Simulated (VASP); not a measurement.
A run of VASP 6.6.1 is set up as follows.

The input INCAR:

```
PREC     = Accurate       # precision mode
ENCUT    = 400            # plane-wave cutoff, eV
EDIFF    = 1E-6           # SCF threshold, eV
ISMEAR   = -1             # smearing method
SIGMA    = 0.05           # smearing width, eV
LREAL    = F              # projectors in reciprocal space
LASPH    = T              # aspherical terms in the spheres
NELM     = 120            # most SCF steps
ALGO     = Normal         # electronic algorithm
ISIF     = 2              # what is computed and relaxed
LWAVE    = F              # write WAVECAR
LCHARG   = F              # write CHGCAR
LDIPOL   = T            
IDIPOL   = 3            
DIPOL    = 0.5 0.5 0.500
GGA      = PE             # functional
NBANDS   = 58             # bands
GGA_COMPAT= F            
NELMDL   = -8
```

The input KPOINTS:

```
regular mesh
0
Gamma
  9 9 1
```

Contents of POSCAR:

```
Nb3Rh4
1.0
    2.8420000000      0.0000000000      0.0000000000
    0.0000000000      2.8420000000      0.0000000000
    0.0000000000      0.0000000000     26.4270000000
Rh Nb
4 3
Direct
    0.5000000000      0.5000000000      0.2838006584
    0.5000000000      0.5000000000      0.4279335528
    0.5000000000      0.5000000000      0.5720664472
    0.5000000000      0.5000000000      0.7161993416
    0.0000000000      0.0000000000      0.3558671056
    0.0000000000      0.0000000000      0.5000000000
    0.0000000000      0.0000000000      0.6441328944
```

Potentials or basis: VASP PAW PBE potentials, release 64 (Rh_pv, Nb_sv).

The run is started by

```console
$ cat potpaw_PBE.64/Rh_pv/POTCAR potpaw_PBE.64/Nb_sv/POTCAR > POTCAR
$ mpirun -np 1 vasp_std > vasp.out
```

Question: What does it give for the band gap on the k mesh?

Answer: Zero (an odd number of electrons rules out a gap without spin polarisation).

Question: Estimate the largest force.

Answer: 1.073 eV/Å.

Forces on the atoms (eV/Å):
```
Rh   0.000  0.000  0.662
Rh   0.000  0.000  0.087
Rh   0.000  0.000 -0.087
Rh   0.000  0.000 -0.662
Nb   0.000  0.000 -1.073
Nb   0.000  0.000  0.000
Nb   0.000  0.000  1.073
```

Timing: the PBE single point behind this (7 atoms in its input) needed 4.3 min (wall time) on one MPI rank of Intel Xeon (Emerald Rapids). The host was shared, so the time is rough.
